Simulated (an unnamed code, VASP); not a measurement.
Ba in VASP and in the unnamed code

```
Ba
1.0
     3.47039   -2.79367    0.00000
     3.47039    2.79367    0.00000
     0.00000    0.00000   13.76849
Ba
4
Direct
  0.75126 0.24874 0.12438
  0.74874 0.25126 0.62438
  0.24874 0.75126 0.87562
  0.25126 0.74874 0.37562
```

Alike in both runs: functional r2SCAN; k mesh 4 × 4 × 2; occupations gaussian, width 0.1 eV; no spin polarisation.

The unnamed code relaxed the structure, and its values are those at the end. VASP's run is a single point on that final structure, the one shown.

|  | VASP | unnamed code |
| --- | --- | --- |
| version | VASP 6.6.1 | unnamed code |
| potentials or method | VASP PAW PBE potentials, release 64 (Ba_sv) | scalar-relativistic, plane waves, PAW |
| plane-wave cutoff (eV) | 520 | 500 |
| valence electrons in the cell | 40 | 40 |

|  | VASP | unnamed code | unnamed code less VASP |
| --- | --- | --- | --- |
| gap on the k mesh at the Fermi level (eV) | none | none | - |
| pressure (GPa) | 0.0 | -0.1 | -0.04 |
| rms of the force components (eV/Å) | 0.016 | 0.015 | -0.0004 |

VASP's potentials were made for PBE, not for r2SCAN. A gap of «none» marks a metal or a gap that the smearing closes.

The k mesh is coarse, so the values compare programs but aren't converged. Neither program's run includes spin-orbit coupling.
